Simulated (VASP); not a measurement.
# AlNi3 (Fm-3m) in VASP: further runs

Runs on AlNi3. Level: r2SCAN. Tasks: single point.

Everything below comes from runs of VASP 6.6.1. Logs are shortened: lines on timing, memory, paths and dates and some standing lists are left out, and cuts for length are marked.

### 1 The cell of the first run

It takes space group Fm-3m (No. 225, cubic). The conventional cell has a = 5.370 Å, b = 5.370 Å, c = 5.370 Å, α = 90.00°, β = 90.00°, γ = 90.00°. Al (site symmetry m-3m) has 14 Ni at 2.33 to 2.69 Å within 3.1 Å. Within 3.1 Å of Ni (site symmetry -43m) lie 4 Al at 2.33 Å and 10 Ni at 2.33 to 2.69 Å. Ni (site symmetry m-3m) has 8 Ni at 2.33 Å and 6 Al at 2.69 Å within 3.1 Å.

### 2 Single point, r2SCAN (9.68 Å³/atom)

Contents of POSCAR:

```
AlNi3
1.0
    0.0000000000      2.6850050837      2.6850050837
    2.6850050837      0.0000000000      2.6850050837
    2.6850050837      2.6850050837      0.0000000000
Al Ni
1 3
Direct
    0.5000000000      0.5000000000      0.5000000000
    0.2500000000      0.2500000000      0.2500000000
    0.0000000000      0.0000000000      0.0000000000
    0.7500000000      0.7500000000      0.7500000000
```

Contents of INCAR.step1:

```
SYSTEM = AlNi3
PREC     = Accurate       ! precision mode
ENCUT    = 520            ! plane-wave cutoff, eV
ISMEAR   = 0              ! smearing method
SIGMA    = 0.1            ! smearing width, eV
LREAL    = .False.        ! projectors in reciprocal space
LASPH    = .True.         ! aspherical terms in the spheres
NELM     = 60             ! most SCF steps
NBANDS   = 24             ! bands
GGA      = PE             ! functional
ALGO     = Normal         ! electronic algorithm
EDIFF    = 1E-4           ! SCF threshold, eV
LWAVE    = .True.         ! write WAVECAR
LCHARG   = .False.        ! write CHGCAR
```

Contents of INCAR.step2:

```
SYSTEM = AlNi3
PREC     = Accurate       ! precision mode
ENCUT    = 520            ! plane-wave cutoff, eV
EDIFF    = 1E-6           ! SCF threshold, eV
ISMEAR   = 0              ! smearing method
SIGMA    = 0.1            ! smearing width, eV
LREAL    = .False.        ! projectors in reciprocal space
LASPH    = .True.         ! aspherical terms in the spheres
NELM     = 60             ! most SCF steps
ALGO     = Normal         ! electronic algorithm
ISIF     = 2              ! what is computed and relaxed
LWAVE    = .False.        ! write WAVECAR
LCHARG   = .False.        ! write CHGCAR
METAGGA  = R2SCAN         ! meta-GGA
LMIXTAU  = .True.       
NBANDS   = 24             ! bands
ISTART   = 1
```

Contents of KPOINTS:

```
Automatic mesh
0
Gamma
  14 14 14
  0 0 0
```

Potentials or basis: VASP PAW PBE potentials, release 64 (Al, Ni).

Run with:

```
cat potpaw_PBE.64/Al/POTCAR potpaw_PBE.64/Ni/POTCAR > POTCAR
cp INCAR.step1 INCAR
mpirun -np 1 vasp_std > vasp.out
cp INCAR.step2 INCAR
mpirun -np 1 vasp_std > vasp.out
```

OUTCAR:

```text
SYSTEM = AlNi3
   PREC = Accurate
   ENCUT = 520
   EDIFF = 1E-6
   ISMEAR = 0
   LREAL = .False.
   LASPH = .True.
   NELM = 60
   ISIF = 2
   METAGGA = R2SCAN
   ISTART = 1

 ion  position               nearest neighbor table
   1  0.500  0.500  0.500-   2 2.33   2 2.33   2 2.33   2 2.33   4 2.33   4 2.33   4 2.33   4 2.33
                             3 2.69   3 2.69   3 2.69   3 2.69   3 2.69   3 2.69
   2  0.250  0.250  0.250-   3 2.33   3 2.33   3 2.33   1 2.33   3 2.33   1 2.33   1 2.33   1 2.33
                             4 2.69   4 2.69   4 2.69   4 2.69   4 2.69   4 2.69
   3  0.000  0.000  0.000-   4 2.33   4 2.33   4 2.33   2 2.33   4 2.33   2 2.33   2 2.33   2 2.33
                             1 2.69   1 2.69   1 2.69   1 2.69   1 2.69   1 2.69
   4  0.750  0.750  0.750-   1 2.33   1 2.33   1 2.33   1 2.33   3 2.33   3 2.33   3 2.33   3 2.33
                             2 2.69   2 2.69   2 2.69   2 2.69   2 2.69   2 2.69

  LATTYP: Found a face centered cubic cell.
 ALAT       =     5.3700101674

  Lattice vectors:

 A1 = (   0.0000000000,   2.6850050837,   2.6850050837)
 A2 = (   2.6850050837,   0.0000000000,   2.6850050837)
 A3 = (   2.6850050837,   2.6850050837,   0.0000000000)

Analysis of symmetry for initial positions (statically):
=====================================================================
 Subroutine PRICEL returns:
 Original cell was already a primitive cell.

 Routine SETGRP: Setting up the symmetry group for a
 face centered cubic supercell.

 Subroutine GETGRP returns: Found 48 space group operations
 (whereof 48 operations were pure point group operations)
 out of a pool of 48 trial point group operations.

The static configuration has the point symmetry O_h .

Analysis of symmetry for dynamics (positions and initial velocities):
=====================================================================
 Subroutine PRICEL returns:
 Original cell was already a primitive cell.

 Routine SETGRP: Setting up the symmetry group for a
 face centered cubic supercell.

 Subroutine GETGRP returns: Found 48 space group operations
 (whereof 48 operations were pure point group operations)
 out of a pool of 48 trial point group operations.

The dynamic configuration has the point symmetry O_h .

 Subroutine INISYM returns: Found 48 space group operations
 (whereof 48 operations are pure point group operations),
 and found     1 'primitive' translations

----------------------------------------------------------------------------------------

                                     Primitive cell

  volume of cell :      38.7138

  direct lattice vectors                    reciprocal lattice vectors
     0.000000000  2.685005084  2.685005084    -0.186219387  0.186219387  0.186219387
     2.685005084  0.000000000  2.685005084     0.186219387 -0.186219387  0.186219387
     2.685005084  2.685005084  0.000000000     0.186219387  0.186219387 -0.186219387

  length of vectors
     3.797170604  3.797170604  3.797170604     0.322541439  0.322541439  0.322541439

  position of ions in fractional coordinates (direct lattice)
     0.500000000  0.500000000  0.500000000
     0.250000000  0.250000000  0.250000000
     0.000000000  0.000000000  0.000000000
     0.750000000  0.750000000  0.750000000

  ion indices of the primitive-cell ions
   primitive index   ion index
                 1           1
                 2           2
                 3           3
                 4           4

----------------------------------------------------------------------------------------

 KPOINTS: Automatic mesh

Automatic generation of k-mesh.
 Grid dimensions read from file:
 generate k-points for:   14   14   14

 Generating k-lattice:

  Cartesian coordinates                     Fractional coordinates (reciprocal lattice)
    -0.013301385  0.013301385  0.013301385     0.071428571  0.000000000  0.000000000
     0.013301385 -0.013301385  0.013301385     0.000000000  0.071428571  0.000000000
     0.013301385  0.013301385 -0.013301385     0.000000000  0.000000000  0.071428571

  Length of vectors
     0.023038674  0.023038674  0.023038674

  Shift w.r.t. Gamma in fractional coordinates (k-lattice)
     0.000000000  0.000000000  0.000000000

 Subroutine IBZKPT returns following result:
 ===========================================

 Found    104 irreducible k-points:

 Following reciprocal coordinates:
            Coordinates               Weight
  0.000000  0.000000  0.000000      1.000000
  0.071429  0.000000  0.000000      8.000000
  0.142857  0.000000  0.000000      8.000000
  0.214286  0.000000  0.000000      8.000000
  0.285714  0.000000  0.000000      8.000000
  0.357143  0.000000  0.000000      8.000000
[... 16 lines left out ...]
  0.214286  0.142857  0.000000     24.000000
  0.285714  0.142857  0.000000     24.000000
 [... further k-points ...]
   k-points           NKPTS =    104   k-points in BZ     NKDIM =    104   number of bands    NBANDS=     24
[... 29 lines left out ...]
   NUPDOWN=      -1.0000    fix difference up-down
   EMIN   =  10.00;   EMAX   =-10.00  energy-range for DOS
   EFERMI =   0.00;   METHOD = LEGACY
   ISMEAR =     0;   SIGMA  =   0.10  broadening in eV -4-tet -1-fermi 0-gaus
   EFERMI_NEDOS =   21; number of points for ismear=-14 and -15
   IALGO  =     38    algorithm
   IMIX   =      4    mixing-type and parameters
     AMIX     =   0.40;   BMIX     =  1.00
     AMIX_MAG =   1.60;   BMIX_MAG =  1.00
  volume/ion in A,a.u.               =       9.68        65.31
  Fermi-wavevector in a.u.,A,eV,Ry     =   1.552236  2.933300 32.782367  2.409436
  Thomas-Fermi vector in A             =   2.656640
   LORBIT       =      0    0 simple, 1 ext, 2 COOP (PROOUT), +10 PAW based schemes
   METAGGA = R2SCAN    functional components
   LHFCALC =     F    Hartree Fock is set to
   AEXX    =    0.0000 exact exchange contribution
   IVDW    =     0    specifies the selected vdW correction
   LEPSILON=     F    determine dielectric tensor
   LRPA    =     F    only Hartree local field effects (RPA)
 non-spin polarized calculation
 Gauss-broadening in eV      SIGMA  =   0.10
  energy-cutoff  :      520.00
  volume of cell :       38.71
 maximum number of plane-waves:      1056
   NGX = 15   NGY = 15   NGZ = 15

 number of electron      32.9999970 magnetization

 Free energy of the ion-electron system (eV)
  ---------------------------------------------------
  ext. energy  EPLUGINS =         0.00000000
  ---------------------------------------------------
  free energy    TOTEN  =       -43.54102013 eV

  energy without entropy =      -43.53119648  energy(sigma->0) =      -43.53610830

 E-fermi :  11.6818     XC(G=0): -14.6786

 val. band max:       11.6683802730   @ k =  -0.4286   0.4286   0.0714
 cond. band min:      11.6858474907   @ k =   0.5000   0.5000   0.0000
 fundamental gap:      0.0174672177
 Fermi energy:        11.6818353022

 k-point     1 :       0.0000    0.0000    0.0000
  band No.  band energies     occupation
      1       0.0366      2.00000
      2       7.1258      2.00000
      3       7.1258      2.00000
      4       7.3764      2.00000
      5       7.3765      2.00000
      6       7.3765      2.00000
[... 16 lines left out ...]
     23      21.1846      0.00000
     24      21.6903      0.00000

 k-point     2 :       0.0714    0.0000    0.0000
  band No.  band energies     occupation
      1       0.1240      2.00000
      2       7.0997      2.00000
      3       7.0997      2.00000
      4       7.3360      2.00000
      5       7.4536      2.00000
      6       7.4536      2.00000
[... 16 lines left out ...]
     23      21.2983      0.00000
     24      21.4037      0.00000

 k-point     3 :       0.1429    0.0000    0.0000
  band No.  band energies     occupation
      1       0.3844      2.00000
      2       7.0762      2.00000
      3       7.0763      2.00000
      4       7.2145      2.00000
      5       7.6239      2.00000
      6       7.6239      2.00000
[... 16 lines left out ...]
     23      21.0915      0.00000
     24      21.0916      0.00000
[... 514 lines left out ...]
 k-point    23 :       0.2143    0.1429    0.0000
  band No.  band energies     occupation
      1       0.8114      2.00000
      2       6.5999      2.00000
      3       7.3721      2.00000
      4       7.4781      2.00000
      5       7.7041      2.00000
      6       7.7529      2.00000
[... 16 lines left out ...]
     23      20.5828      0.00000
     24      23.1653      0.00000

 k-point    24 :       0.2857    0.1429    0.0000
  band No.  band energies     occupation
      1       1.2842      2.00000
      2       6.4513      2.00000
      3       7.3542      2.00000
      4       7.4195      2.00000
      5       7.9050      2.00000
      6       7.9221      2.00000
[... 16 lines left out ...]
     23      20.5547      0.00000
     24      23.1462      0.00000

 [... further k-points ...]

------------------------ aborting loop because EDIFF is reached ----------------------------------------

  FORCE on cell =-STRESS in cart. coord.  units (eV):
  Direction    XX          YY          ZZ          XY          YZ          ZX
  --------------------------------------------------------------------------------------
  -------------------------------------------------------------------------------------
  Total        8.2724066      8.2724066      8.2724066      0.0000000      0.0000000     -0.0000000
  in kB      342.3553520    342.3553520    342.3553520      0.0000000      0.0000000     -0.0000000
  external PRESSURE =     342.3553520 kB  Pullay stress =       0.0000000 kB

 VOLUME and BASIS-vectors are now :
 -----------------------------------------------------------------------------
  energy-cutoff  :      520.00
  volume of cell :       38.71
      direct lattice vectors                 reciprocal lattice vectors
     0.000000000  2.685005084  2.685005084    -0.186219387  0.186219387  0.186219387
     2.685005084  0.000000000  2.685005084     0.186219387 -0.186219387  0.186219387
     2.685005084  2.685005084  0.000000000     0.186219387  0.186219387 -0.186219387

 POSITION                                       TOTAL-FORCE (eV/Angst)
 -----------------------------------------------------------------------------------
      2.68501      2.68501      2.68501         0.000000     -0.000000      0.000000
      1.34250      1.34250      1.34250         0.000000      0.000000     -0.000000
      0.00000      0.00000      0.00000         0.000000     -0.000000      0.000000
      4.02751      4.02751      4.02751        -0.000000     -0.000000     -0.000000
 -----------------------------------------------------------------------------------
    total drift:                                0.000000     -0.000000      0.000000

  FREE ENERGIE OF THE ION-ELECTRON SYSTEM (eV)
  ---------------------------------------------------
  free  energy   TOTEN  =       -43.5410201252 eV

  energy  without entropy=      -43.5311964760  energy(sigma->0) =      -43.53610830
```

It took 4 min on 1 thread of Intel Xeon Platinum 8488C (Sapphire Rapids), shared host; peak memory 0.22 GiB.

What came out:

* Free energy: -43.5410 eV
* Pressure: 34.2 GPa
* Band gap on the k mesh: zero (an odd number of electrons rules out a gap without spin polarisation)

Levels at points of the mesh, in eV from the Fermi level:
| k point | band 12 | band 13 | band 14 | band 15 | band 16 | band 17 | band 18 | band 19 | band 20 | band 21 |
| --- | --- | --- | --- | --- | --- | --- | --- | --- | --- | --- |
| (0.00, 0.00, 0.00) | -1.17 | -0.70 | -0.70 | -0.68 | -0.68 | 6.08 | 6.08 | 6.08 | 6.89 | 6.89 |
| (0.50, 0.00, 0.00) | -2.14 | -0.83 | -0.83 | -0.60 | -0.60 | -0.17 | 4.82 | 4.82 | 5.62 | 5.62 |
| (0.50, 0.50, 0.00) | -1.53 | -1.34 | -0.89 | -0.72 | -0.48 | -0.44 | -0.44 | 0.00 | 5.14 | 5.84 |

Caveat: the cell stands under pressure; the PAW data sets were made with another functional, which shifts forces and pressure a little.

### 3 Single point, r2SCAN (10.01 Å³/atom)

This run uses another cell than the first one, of 10.01 Å³/atom.

Contents of POSCAR:

```
AlNi3
1.0
    0.0000000000      2.7151762055      2.7151762055
    2.7151762055      0.0000000000      2.7151762055
    2.7151762055      2.7151762055      0.0000000000
Al Ni
1 3
Direct
    0.5000000000      0.5000000000      0.5000000000
    0.2500000000      0.2500000000      0.2500000000
    0.0000000000      0.0000000000      0.0000000000
    0.7500000000      0.7500000000      0.7500000000
```

Contents of INCAR.step1:

```
SYSTEM = AlNi3
ALGO = Normal ; EDIFF = 1E-4
ENCUT = 520 ; GGA = PE
ISMEAR = 0 ; LASPH = .True.
LCHARG = .False. ; LREAL = .False.
LWAVE = .True. ; NBANDS = 24
NELM = 100 ; PREC = Accurate
SIGMA = 0.1
```

Contents of INCAR.step2:

```
SYSTEM = AlNi3
ALGO = Normal ; EDIFF = 1E-6
ENCUT = 520 ; ISIF = 2
ISMEAR = 0 ; ISTART = 1
LASPH = .True. ; LCHARG = .False.
LMIXTAU = .True. ; LREAL = .False.
LWAVE = .False. ; METAGGA = R2SCAN
NBANDS = 24 ; NELM = 100
PREC = Accurate ; SIGMA = 0.1
```

Contents of KPOINTS:

```
k-points
0
Gamma
  14 14 14
  0 0 0
```

Potentials or basis: VASP PAW PBE potentials, release 64 (Al, Ni).

Run with:

```
cat potpaw_PBE.64/Al/POTCAR potpaw_PBE.64/Ni/POTCAR > POTCAR
cp INCAR.step1 INCAR
mpirun -np 1 vasp_std > vasp.out
cp INCAR.step2 INCAR
mpirun -np 1 vasp_std > vasp.out
```

It took 5.2 min on 1 thread of Intel Xeon Platinum 8488C (Sapphire Rapids), shared host; peak memory 0.23 GiB.

The run converged. Its results:

```
Free energy            : -43.7779 eV
Pressure               : 23.5 GPa
Band gap on the k mesh : zero (an odd number of electrons rules out a gap without spin polarisation)
```

Levels at points of the mesh, in eV from the Fermi level:
| k point | band 14 | band 15 | band 16 | band 17 | band 18 | band 19 |
| --- | --- | --- | --- | --- | --- | --- |
| (0.00, 0.00, 0.00) | -0.67 | -0.65 | -0.65 | 5.96 | 5.96 | 5.96 |
| (0.50, 0.00, 0.00) | -0.79 | -0.57 | -0.57 | -0.16 | 4.73 | 4.73 |
| (0.50, 0.50, 0.00) | -0.85 | -0.69 | -0.47 | -0.42 | -0.42 | 0.00 |

Caveat: the cell stands under pressure; the PAW data sets were made with another functional, which shifts forces and pressure a little. Spin polarisation is off, so any magnetic state and its effect on volume and gap are missing.

### 4 Single point, r2SCAN (12.10 Å³/atom)

This run uses another cell than the first one, of 12.10 Å³/atom.

Contents of POSCAR:

```
AlNi3
1.0
    0.0000000000      2.8923340476      2.8923340476
    2.8923340476      0.0000000000      2.8923340476
    2.8923340476      2.8923340476      0.0000000000
Al Ni
1 3
Direct
    0.5000000000      0.5000000000      0.5000000000
    0.2500000000      0.2500000000      0.2500000000
    0.0000000000      0.0000000000      0.0000000000
    0.7500000000      0.7500000000      0.7500000000
```

Contents of INCAR.step1:

```
SYSTEM = AlNi3
ALGO     = Normal         ! electronic algorithm
EDIFF    = 1E-4           ! SCF threshold, eV
ENCUT    = 520            ! plane-wave cutoff, eV
GGA      = PE             ! functional
ISMEAR   = 0              ! smearing method
LASPH    = .True.         ! aspherical terms in the spheres
LCHARG   = .False.        ! write CHGCAR
LREAL    = .False.        ! projectors in reciprocal space
LWAVE    = .True.         ! write WAVECAR
NBANDS   = 24             ! bands
NELM     = 60             ! most SCF steps
PREC     = Accurate       ! precision mode
SIGMA    = 0.1            ! smearing width, eV
```

Contents of INCAR.step2:

```
SYSTEM = AlNi3
ALGO     = Normal         ! electronic algorithm
EDIFF    = 1E-6           ! SCF threshold, eV
ENCUT    = 520            ! plane-wave cutoff, eV
ISIF     = 2              ! what is computed and relaxed
ISMEAR   = 0              ! smearing method
ISTART   = 1            
LASPH    = .True.         ! aspherical terms in the spheres
LCHARG   = .True.         ! write CHGCAR
LELF     = .True.         ! ELF
LMIXTAU  = .True.       
LREAL    = .False.        ! projectors in reciprocal space
LVHAR    = .True.       
LWAVE    = .False.        ! write WAVECAR
METAGGA  = R2SCAN         ! meta-GGA
NBANDS   = 24             ! bands
NELM     = 60             ! most SCF steps
PREC     = Accurate       ! precision mode
SIGMA    = 0.1            ! smearing width, eV
```

KPOINTS is that of step 3.

Run with:

```
cat potpaw_PBE.64/Al/POTCAR potpaw_PBE.64/Ni/POTCAR > POTCAR
cp INCAR.step1 INCAR
mpirun -np 1 vasp_std > vasp.out
cp INCAR.step2 INCAR
mpirun -np 1 vasp_std > vasp.out
```

Wall time 5.2 min (1 thread of Intel Xeon Platinum 8488C (Sapphire Rapids), shared host); peak memory 0.24 GiB.

It converged, with:

| Item | Value |
| --- | --- |
| Free energy | -43.8188 eV |
| Pressure | -15.2 GPa |
| Band gap on the k mesh | zero (an odd number of electrons rules out a gap without spin polarisation) |

Levels at points of the mesh, in eV from the Fermi level:
| k point | band 13 | band 14 | band 15 | band 16 | band 17 | band 18 | band 19 | band 20 |
| --- | --- | --- | --- | --- | --- | --- | --- | --- |
| (0.00, 0.00, 0.00) | -0.53 | -0.53 | -0.51 | -0.51 | 5.37 | 5.37 | 5.37 | 5.68 |
| (0.50, 0.00, 0.00) | -0.61 | -0.61 | -0.44 | -0.44 | -0.13 | 4.29 | 4.29 | 4.55 |
| (0.50, 0.50, 0.00) | -0.97 | -0.65 | -0.53 | -0.42 | -0.31 | -0.31 | -0.04 | 4.07 |

Caveat: the cell stands under tension; the PAW data sets were made with another functional, which shifts forces and pressure a little. Spin polarisation is off, so any magnetic state and its effect on volume and gap are missing.

### 5 Overview

| cell | gap on the mesh (eV) | pressure (GPa) |
| --- | --- | --- |
| a = 3.797 Å, angles 60.0°, 4 atoms | none | 34.2 |
| a = 3.840 Å, angles 60.0°, 4 atoms | none | 23.5 |
| a = 4.090 Å, angles 60.0°, 4 atoms | none | -15.2 |

Alike in all rows: task single point; level r2SCAN; potentials or basis VASP PAW PBE potentials, release 64 (Al, Ni); no spin polarisation; k mesh 14 × 14 × 14; cutoff (eV) 520; smearing gaussian 0.1 eV.

Caveats: the PAW data sets were made with another functional, which shifts forces and pressure a little; the cell stands under pressure (at least some runs); the cell stands under tension (at least some runs).

Absolute energies hang on the potentials; compare differences alone.

The gap in the log of VASP goes by the Fermi energy; the results here count the filled bands.